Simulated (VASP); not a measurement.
Write the native input for VASP 6.6.1 that does the following.

```yaml
Task: single point
Functional: PBE
Potentials_or_basis: VASP PAW PBE potentials, release 64 (Ca_sv, C, O)
Cutoff: 520 eV
k_mesh: 4 × 4 × 1
Occupations: gaussian, width 0.1 eV
Spin: no spin polarisation
Dipole_correction: yes
Further_INCAR_settings: ALGO = Normal; EDIFF = 1e-06; NBANDS = 56
```

The structure of Ca8CO lies in POSCAR:

```
Ca8CO
1.0
    7.8132359319      0.0000000000      0.0000000000
    0.0000000000      7.8132359319      0.0000000000
    0.0000000000      0.0000000000     20.6093934330
Ca C O
8 1 1
Direct
    0.2500000000      0.2500000000      0.1940862555
    0.2500000000      0.7500000000      0.1940862555
    0.7500000000      0.2500000000      0.1940862555
    0.7500000000      0.7500000000      0.1940862555
    0.0000000000      0.0000000000      0.3206981057
    0.0000000000      0.5000000000      0.3206981057
    0.5000000000      0.0000000000      0.3206981057
    0.5000000000      0.5000000000      0.3206981057
    0.1662318909      0.7500000000      0.3595153568
    0.3337681091      0.7500000000      0.3595153568
```

The input as run:

INCAR

```
  ALGO = Normal
  DIPOL = 0.5 0.5 0.278
  EDIFF = 1E-6
  ENCUT = 520
  GGA = PE
  IDIPOL = 3
  ISIF = 2
  ISMEAR = 0
  LASPH = True
  LCHARG = True
  LDIPOL = True
  LELF = True
  LREAL = False
  LVACPOTAV = True
  LVHAR = True
  LWAVE = False
  NBANDS = 56
  NELM = 60
  PREC = Accurate
  SIGMA = 0.1
```

KPOINTS

```
k-points
0
Gamma
  4 4 1
```

Potentials or basis: VASP PAW PBE potentials, release 64 (Ca_sv, C, O).

Run with:

```bash
$ cat potpaw_PBE.64/Ca_sv/POTCAR potpaw_PBE.64/C/POTCAR potpaw_PBE.64/O/POTCAR > POTCAR
$ mpirun -np 1 vasp_std > vasp.out
```

Results of the run:

```json
{
 "Largest force": "1.391 eV/Å",
 "Band gap on the k mesh": "0.05 eV (least direct gap 0.09 eV)"
}
```

Run time: 62 min on 1 thread of Intel Xeon 8259CL, with other jobs on the host, peak memory 1.3 GiB.
